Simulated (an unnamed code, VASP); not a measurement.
# Two plane-wave programs on CoPtO2

```
Co Pt O
1.0
     2.85479    0.00000    0.00000
    -1.42739    2.47232    0.00000
     1.43066    0.00000   17.88325
Co Pt O
3 3 6
Cartesian
  2.6196 0.8241 14.9027
  0.2384 1.6482 2.9805
  0.7153 0.0000 8.9416
  0.0000 0.0000 0.0000
  1.9043 0.8241 5.9611
  0.9538 1.6482 11.9222
  1.2176 -0.0007 15.8763
  1.1668 1.6489 13.9291
  1.6912 0.8234 3.9541
  0.2130 0.0007 2.0070
  0.7407 1.6475 9.9152
  2.1173 0.8248 7.9680
```

Change from the starting cell: shear of c along a, cell held, atoms relaxed: +8.0 %.

Alike in both runs: functional PBE; k mesh 12 × 12 × 2; occupations gaussian, width 0.1 eV; no spin polarisation.

The unnamed code relaxed the structure, and its values are those at the end. VASP's run is a single point on that final structure, the one shown.

|  | VASP | unnamed code |
| --- | --- | --- |
| version | VASP 6.6.1 | unnamed code |
| potentials or method | VASP PAW PBE potentials, release 64 (Co, Pt, O), cutoff 520 eV | scalar-relativistic, plane waves, PAW |
| valence electrons in the cell | 93 | 141 |

The unnamed code gave:

| Quantity | Value |
| --- | --- |
| gap on the k mesh at the Fermi level (eV) | none |
| pressure (GPa) | -0.1 |
| rms of the force components (eV/Å) | 0.002 |

Task: Which values does VASP return?

Result: gap on the k mesh at the Fermi level (eV): none; pressure (GPa): 0.0; rms of the force components (eV/Å): 0.007.

A gap of «none» marks a metal or a gap that the smearing closes. VASP's potentials hold 93 valence electrons a cell and the unnamed code's 141, so a difference there can come from the potentials and not from the codes. The unnamed code's warnings: stress scf threshold loose.

Spin-orbit coupling is off throughout.

Run times:

- unnamed code: 281 s of wall time on 1 thread of an Arm Neoverse V2, started by `dft run input.yaml --threads 1 --pin off --max-ram 2560MiB --backend cpu --events-out ev --progress --plain --runs-dir out`.

Each run was timed once on a shared host, so it is rough. The unnamed code's time covers its whole relaxation, of 4 steps. The unnamed code was a development build.
